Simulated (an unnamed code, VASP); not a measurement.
## Two plane-wave programs on HfH3

```
Hf H
1.0
     5.36634    0.00000    0.00000
    -2.68317    4.64738    0.00000
     0.00000    0.00000    2.75328
Hf H
2 6
Direct
  0.66667 0.33333 0.00000
  0.33333 0.66667 0.00000
  0.66866 0.66866 0.50000
  0.33134 0.00000 0.50000
  0.00000 0.33134 0.50000
  0.00000 0.66866 0.50000
  0.66866 0.00000 0.50000
  0.33134 0.33134 0.50000
```

Change from the starting cell: ordered vacancies on the cation sites of aluminium diboride (P6/mmm, No. 191).

Alike in both runs: functional PBE; k mesh 6 × 6 × 6; occupations gaussian, width 0.1 eV; no spin polarisation.

The unnamed code relaxed the structure, and its values are those at the end. VASP's run is a single point on that final structure, the one shown.

|  | VASP | unnamed code |
| --- | --- | --- |
| version | VASP 6.6.1 | unnamed code |
| potentials or method | VASP PAW PBE potentials, release 64 (Hf_pv, H), cutoff 520 eV | scalar-relativistic, plane waves, PAW |
| valence electrons in the cell | 26 | 58 |

|  | VASP | unnamed code | unnamed code less VASP |
| --- | --- | --- | --- |
| gap on the k mesh at the Fermi level (eV) | none | none | - |
| pressure (GPa) | -0.8 | 0.0 | +0.76 |
| rms of the force components (eV/Å) | 0.005 | 0.001 | -0.0047 |

A gap of «none» marks a metal or a gap that the smearing closes. VASP's potentials hold 26 valence electrons a cell and the unnamed code's 58, so a difference there can come from the potentials and not from the codes.

The k mesh is coarse, so the values compare programs but aren't converged. Neither program's run includes spin-orbit coupling.

Run times:

- unnamed code: 61 s of wall time on 1 thread of an Intel Xeon Platinum 8375C (Ice Lake), started by `dft run input.yaml --threads 1 --pin off --max-ram 2048MiB --backend cpu --events-out ev --progress --plain --runs-dir out`.

Each run was timed once on a host shared with other jobs, which can slow it. The unnamed code's time covers its whole relaxation, of 8 steps. The unnamed code was a development build.
